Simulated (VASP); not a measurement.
# Ge2SeN2 (Cmc2_1) in VASP: single point with PBE

Aim: the single point of Ge2SeN2 with PBE.

Program: VASP 6.6.1. These are calculated values, not measurements. Logs are shortened: lines on timing, memory, paths and dates and some standing lists are left out, and cuts for length are marked.

### Step 1. The cell of the first run

The structure is orthorhombic, space group Cmc2_1 (No. 36). The conventional cell has a = 11.278 Å, b = 5.903 Å, c = 5.183 Å, α = 90.00°, β = 90.00°, γ = 90.00°. Ge (site symmetry 1) has 3 N at 1.85 to 1.88 Å and 1 Se at 2.38 Å within 2.5 Å. Ge (site symmetry 1) has 3 N at 1.85 to 1.88 Å and 1 Se at 2.38 Å within 2.5 Å. Within 3.3 Å of Se (site symmetry m) lie 2 Ge at 2.38 Å and 2 N at 3.21 Å. Within 3.3 Å of Se (site symmetry m) lie 2 Ge at 2.38 Å and 2 N at 3.21 Å. N (site symmetry 1) has 3 Ge at 1.85 to 1.88 Å within 2.5 Å. Within 2.5 Å of N (site symmetry 1) lie 3 Ge at 1.85 to 1.88 Å.

### Step 2. Single point, PBE

Contents of INCAR:

```
  PREC = Accurate
  ENCUT = 520
  EDIFF = 1E-6
  ISMEAR = 0
  SIGMA = 0.05
  LREAL = Auto
  LASPH = T
  NELM = 60
  ALGO = Normal
  ISIF = 2
  LWAVE = F
  LCHARG = F
  GGA = PE
  NBANDS = 202
  LUSENCCL = F
```

Contents of KPOINTS:

```
Automatic mesh
0
Gamma
  2 2 2
```

Contents of POSCAR:

```
Ge2SeN2
1.0
    5.6390190000      2.9515390000      5.1832370000
    5.6390190000     -2.9515390000     -5.1832370000
   -5.6390190000      8.8546170000     -5.1832370000
Ge Se N
16 8 16
Direct
    0.1924070000      0.0170640000      0.8416230000
    0.6924070000      0.0170650000      0.3416230000
    0.4424070000      0.5170650000      0.5916230000
    0.9424070000      0.5170650000      0.0916230000
    0.8245590000      0.6492160000      0.8416230000
    0.3245580000      0.6492160000      0.3416230000
    0.0745570000      0.1492150000      0.5916230000
    0.5745580000      0.1492160000      0.0916230000
    0.0994520000      0.3992150000      0.8665170000
    0.5994520000      0.3992150000      0.3665170000
    0.3494540000      0.8992160000      0.6165170000
    0.8494540000      0.8992160000      0.1165170000
    0.4673010000      0.7670640000      0.8665170000
    0.9673010000      0.7670640000      0.3665170000
    0.7173030000      0.2670650000      0.6165170000
    0.2173030000      0.2670650000      0.1165170000
    0.6486060000      0.4129870000      0.0615920000
    0.1486070000      0.4129870000      0.5615920000
    0.8986060000      0.9129860000      0.8115920000
    0.3986060000      0.9129860000      0.3115920000
    0.5634080000      0.1629860000      0.7263940000
    0.0634070000      0.1629860000      0.2263940000
    0.8134080000      0.6629860000      0.4763940000
    0.3134080000      0.6629860000      0.9763940000
    0.3249190000      0.8780130000      0.7656400000
    0.8249190000      0.8780130000      0.2656400000
    0.5749190000      0.3780130000      0.5156400000
    0.0749190000      0.3780130000      0.0156400000
    0.8876260000      0.4407200000      0.7656400000
    0.3876270000      0.4407200000      0.2656390000
    0.1376270000      0.9407200000      0.5156390000
    0.6376270000      0.9407200000      0.0156390000
    0.8907140000      0.6907200000      0.0187270000
    0.3907140000      0.6907200000      0.5187270000
    0.1407140000      0.1907200000      0.7687270000
    0.6407140000      0.1907200000      0.2687270000
    0.3280070000      0.1280130000      0.0187270000
    0.8280070000      0.1280130000      0.5187270000
    0.5780070000      0.6280130000      0.7687270000
    0.0780070000      0.6280130000      0.2687270000
```

Potentials or basis: VASP PAW PBE potentials, release 64 (Ge_d, Se, N).

Launch:

```
cat potpaw_PBE.64/Ge_d/POTCAR potpaw_PBE.64/Se/POTCAR potpaw_PBE.64/N/POTCAR > POTCAR
mpirun -np 1 vasp_std > vasp.out
```

OUTCAR:

```text
PREC = Accurate
   ENCUT = 520
   EDIFF = 1E-6
   ISMEAR = 0
   LREAL = Auto
   LASPH = T
   NELM = 60
   ISIF = 2
   GGA = PE

 ion  position               nearest neighbor table
   1  0.192  0.017  0.842-  25 1.85  37 1.86  35 1.88  19 2.38
   2  0.692  0.017  0.342-  26 1.85  38 1.86  36 1.88  20 2.38
   3  0.442  0.517  0.592-  27 1.85  39 1.86  34 1.88  18 2.38
   4  0.942  0.517  0.092-  28 1.85  40 1.86  33 1.88  17 2.38
   5  0.825  0.649  0.842-  29 1.85  33 1.86  39 1.88  19 2.38
   6  0.325  0.649  0.342-  30 1.85  34 1.86  40 1.88  20 2.38
[... 8 lines left out ...]
  15  0.717  0.267  0.617-  38 1.85  27 1.86  29 1.88  21 2.38
  16  0.217  0.267  0.117-  37 1.85  28 1.86  30 1.88  22 2.38
  17  0.649  0.413  0.062-   4 2.38   8 2.38
[... 9 lines left out ...]
  27  0.575  0.378  0.516-   3 1.85  15 1.86  10 1.88
  28  0.075  0.378  0.016-   4 1.85  16 1.86   9 1.88
  29  0.888  0.441  0.766-   5 1.85   9 1.86  15 1.88
  30  0.388  0.441  0.266-   6 1.85  10 1.86  16 1.88
[... 8 lines left out ...]
  39  0.578  0.628  0.769-  13 1.85   3 1.86   5 1.88
  40  0.078  0.628  0.269-  14 1.85   4 1.86   6 1.88

  LATTYP: Found a base centered monoclinic cell.
 ALAT       =    11.9293802465
 B/A-ratio  =     0.9454001605
 C/A-ratio  =     0.9896705240
 COS(beta)  =    -0.4948352620

  Lattice vectors:

 A1 = (   5.6390190000,  -2.9515390000,  -5.1832370000)
 A2 = (  -5.6390190000,  -2.9515390000,  -5.1832370000)
 A3 = (   0.0000000000,  11.8061560000,   0.0000000000)

Analysis of symmetry for initial positions (statically):
=====================================================================
 Subroutine PRICEL returns following result:

  LATTYP: Found a base centered orthorhombic cell.
 ALAT       =     5.9030780000
 B/A-ratio  =     1.9105427901
 C/A-ratio  =     0.8780566681

  Lattice vectors:

 A1 = (  -5.6390302780,   2.9515390000,   0.0000000000)
 A2 = (   5.6390528341,   2.9515390000,  -0.0000000000)
 A3 = (  -0.0000112780,   0.0000000000,  -5.1832370000)

   4 primitive cells build up your supercell.

 Routine SETGRP: Setting up the symmetry group for a
 base centered monoclinic supercell.

 Subroutine GETGRP returns: Found  2 space group operations
 (whereof  2 operations were pure point group operations)
 out of a pool of  4 trial point group operations.

The static configuration has the point symmetry C_1h.

Analysis of symmetry for dynamics (positions and initial velocities):
[... 124 lines left out ...]
   IBRION =     -1    ionic relax: 0-MD 1-quasi-New 2-CG
   NFREE  =      0    steps in history (QN), initial steepest desc. (CG)
   ISIF   =      2    stress and relaxation
   ISYM   =      2    0-nonsym 1-usesym 2-fastsym
   POTIM  = 0.5000    time-step for ionic-motion
   TEBEG  =    0.0;   TEEND  =   0.0 temperature during run
   PSTRESS=    0.0 pullay stress
   NELECT =     352.0000    total number of electrons
   NUPDOWN=      -1.0000    fix difference up-down
   EMIN   =  10.00;   EMAX   =-10.00  energy-range for DOS
   EFERMI =   0.00;   METHOD = LEGACY
   ISMEAR =     0;   SIGMA  =   0.05  broadening in eV -4-tet -1-fermi 0-gaus
   EFERMI_NEDOS =   21; number of points for ismear=-14 and -15
   IALGO  =     38    algorithm
   IMIX   =      4    mixing-type and parameters
     AMIX     =   0.40;   BMIX     =  1.00
     AMIX_MAG =   1.60;   BMIX_MAG =  1.00
  volume/ion in A,a.u.               =      17.25       116.43
  Fermi-wavevector in a.u.,A,eV,Ry     =   1.308001  2.471763 23.277746  1.710866
  Thomas-Fermi vector in A             =   2.438697
   LORBIT       =      0    0 simple, 1 ext, 2 COOP (PROOUT), +10 PAW based schemes
   GGA     = PE    functional components
   LHFCALC =     F    Hartree Fock is set to
   AEXX    =    0.0000 exact exchange contribution
   IVDW    =     0    specifies the selected vdW correction
   LEPSILON=     F    determine dielectric tensor
   LRPA    =     F    only Hartree local field effects (RPA)
 non-spin polarized calculation
 Gauss-broadening in eV      SIGMA  =   0.05
  energy-cutoff  :      520.00
  volume of cell :      690.15
 maximum number of plane-waves:     18614
 NGX is ok and might be reduce to    64

 number of electron     351.9999977 magnetization

 Free energy of the ion-electron system (eV)
  ---------------------------------------------------
  ext. energy  EPLUGINS =         0.00000000
  ---------------------------------------------------
  free energy    TOTEN  =      -235.24296282 eV

  energy without entropy =     -235.24296282  energy(sigma->0) =     -235.24296282

 E-fermi :   3.5157     XC(G=0):  -9.7699

 val. band max:        3.2047453260   @ k =   0.5000   0.5000   0.5000
 cond. band min:       4.9129029652   @ k =   0.0000   0.0000   0.0000
 fundamental gap:      1.7081576393
 Fermi energy:         3.5157337752

 k-point     1 :       0.0000    0.0000    0.0000
  band No.  band energies     occupation
      1     -21.3077      2.00000
      2     -21.3057      2.00000
      3     -21.3057      2.00000
      4     -21.3052      2.00000
      5     -21.3051      2.00000
      6     -21.3046      2.00000
[... 1135 lines left out ...]
    187       6.8731      0.00000
    188       6.8921      0.00000
 [bands above 188 left out]

------------------------ aborting loop because EDIFF is reached ----------------------------------------

  FORCE on cell =-STRESS in cart. coord.  units (eV):
  Direction    XX          YY          ZZ          XY          YZ          ZX
  --------------------------------------------------------------------------------------
  -------------------------------------------------------------------------------------
  Total        1.5125297      2.0787869      2.3566488      0.0000000     -0.0149789      0.0000000
  in kB        3.5113276      4.8258899      5.4709446      0.0000000     -0.0347734      0.0000000
  external PRESSURE =       4.6027207 kB  Pullay stress =       0.0000000 kB

 VOLUME and BASIS-vectors are now :
 -----------------------------------------------------------------------------
  energy-cutoff  :      520.00
  volume of cell :      690.15
      direct lattice vectors                 reciprocal lattice vectors
     5.639019000  2.951539000  5.183237000     0.088667905  0.084701574  0.048232408
     5.639019000 -2.951539000 -5.183237000     0.088667905  0.000000000 -0.096464815
    -5.639019000  8.854617000 -5.183237000     0.000000000  0.084701574 -0.048232408

 POSITION                                       TOTAL-FORCE (eV/Angst)
 -----------------------------------------------------------------------------------
     -3.56472      7.96978     -3.45349        -0.032334     -0.008500     -0.004940
      2.07431      5.01824      1.72974        -0.032334     -0.008500     -0.004940
      2.07431      5.01824     -3.45349        -0.032334     -0.008500     -0.004940
      7.71333      2.06670      1.72974        -0.032334     -0.008500     -0.004940
      3.56472      7.96978     -3.45349         0.032334     -0.008500     -0.004940
      3.56471      2.06670     -3.45349         0.032334     -0.008500     -0.004940
[... 32 lines left out ...]
      2.46590      6.65919     -4.24369         0.000560      0.007342      0.012440
      2.46590      0.75611     -4.24369         0.000560      0.007342      0.012440
 -----------------------------------------------------------------------------------
    total drift:                               -0.003495     -0.013740     -0.040623

  FREE ENERGIE OF THE ION-ELECTRON SYSTEM (eV)
  ---------------------------------------------------
  free  energy   TOTEN  =      -235.2429628227 eV

  energy  without entropy=     -235.2429628227  energy(sigma->0) =     -235.24296282
```

OSZICAR:

```text
N       E                     dE             d eps       ncg     rms          rms(c)
DAV:   1     0.755896894188E+04    0.75590E+04   -0.12660E+05  3146   0.398E+03
DAV:   2     0.174597698923E+04   -0.58130E+04   -0.55172E+04  2424   0.126E+03
DAV:   3     0.313883156203E+02   -0.17146E+04   -0.16322E+04  2616   0.342E+02
DAV:   4    -0.250758014271E+03   -0.28215E+03   -0.27562E+03  2898   0.147E+02
DAV:   5    -0.268296001999E+03   -0.17538E+02   -0.17235E+02  2864   0.370E+01    0.352E+01
DAV:   6    -0.234231111264E+03    0.34065E+02   -0.14052E+02  3360   0.442E+01    0.141E+01
DAV:   7    -0.235445395753E+03   -0.12143E+01   -0.19079E+01  2720   0.994E+00    0.887E+00
DAV:   8    -0.235293326588E+03    0.15207E+00   -0.24025E+00  3256   0.633E+00    0.312E+00
DAV:   9    -0.235230650224E+03    0.62676E-01   -0.48751E-01  3240   0.228E+00    0.723E-01
DAV:  10    -0.235240255227E+03   -0.96050E-02   -0.84759E-02  2904   0.841E-01    0.346E-01
DAV:  11    -0.235242862613E+03   -0.26074E-02   -0.84105E-03  3088   0.802E-01    0.119E-01
DAV:  12    -0.235242867933E+03   -0.53201E-05   -0.19987E-03  3192   0.558E-01    0.340E-02
DAV:  13    -0.235242954610E+03   -0.86677E-04   -0.57641E-04  3576   0.159E-01    0.175E-02
DAV:  14    -0.235242958671E+03   -0.40608E-05   -0.67263E-05  3264   0.113E-01    0.797E-03
DAV:  15    -0.235242961660E+03   -0.29885E-05   -0.21273E-05  3136   0.534E-02    0.404E-03
DAV:  16    -0.235242963043E+03   -0.13832E-05   -0.11174E-05  2280   0.285E-02    0.274E-03
DAV:  17    -0.235242962823E+03    0.22024E-06   -0.26121E-06  1768   0.243E-02
   1 F= -.23524296E+03 E0= -.23524296E+03  d E =-.117573E-18
```

Wall time 1.7 min (1 × NVIDIA H100 80GB with 1 thread of Intel Xeon 8481C, shared host); peak memory 1.8 GiB.

What came out:

```
Free energy            : -235.2430 eV
Pressure               : 0.5 GPa
Largest force          : 0.035 eV/Å
Band gap on the k mesh : 1.71 eV
```

Forces in eV/Å, atoms in the order of the input:
```
Ge  -0.032 -0.009 -0.005
Ge  -0.032 -0.009 -0.005
Ge  -0.032 -0.009 -0.005
Ge  -0.032 -0.009 -0.005
Ge   0.032 -0.009 -0.005
Ge   0.032 -0.009 -0.005
Ge   0.032 -0.009 -0.005
Ge   0.032 -0.009 -0.005
Ge   0.034  0.007 -0.004
Ge   0.034  0.007 -0.004
Ge   0.034  0.007 -0.004
Ge   0.034  0.007 -0.004
Ge  -0.034  0.007 -0.004
Ge  -0.034  0.007 -0.004
Ge  -0.034  0.007 -0.004
Ge  -0.034  0.007 -0.004
Se   0.000 -0.019 -0.012
Se   0.000 -0.019 -0.012
Se   0.000 -0.019 -0.012
Se   0.000 -0.019 -0.012
Se   0.000  0.017 -0.019
Se   0.000  0.017 -0.019
Se   0.000  0.017 -0.019
Se   0.000  0.017 -0.019
N    0.000 -0.004  0.012
N    0.000 -0.004  0.012
N    0.000 -0.004  0.012
N    0.000 -0.004  0.012
N    0.000 -0.004  0.012
N    0.000 -0.004  0.012
N    0.000 -0.004  0.012
N    0.000 -0.004  0.012
N   -0.001  0.007  0.012
N   -0.001  0.007  0.012
N   -0.001  0.007  0.012
N   -0.001  0.007  0.012
N    0.001  0.007  0.012
N    0.001  0.007  0.012
N    0.001  0.007  0.012
N    0.001  0.007  0.012
```

Levels at points of the mesh, in eV from the valence-band top:
| k point | band 174 | band 175 | band 176 | band 177 | band 178 | band 179 |
| --- | --- | --- | --- | --- | --- | --- |
| (0.00, 0.00, 0.00) | -0.12 | -0.04 | -0.04 | 1.71 | 3.07 | 3.10 |
| (0.50, 0.00, 0.00) | -0.07 | -0.01 | -0.01 | 2.81 | 2.81 | 2.94 |
| (0.00, 0.50, 0.00) | -0.04 | -0.02 | -0.02 | 2.83 | 2.83 | 3.15 |
| (0.50, 0.50, 0.00) | -0.05 | -0.02 | -0.02 | 2.99 | 2.99 | 3.09 |
| (0.00, 0.00, 0.50) | -0.15 | -0.09 | -0.09 | 2.44 | 2.44 | 3.26 |
| (0.50, 0.50, 0.50) | -0.04 | -0.04 | 0.00 | 2.90 | 2.97 | 2.97 |

A k mesh can miss the band edges.
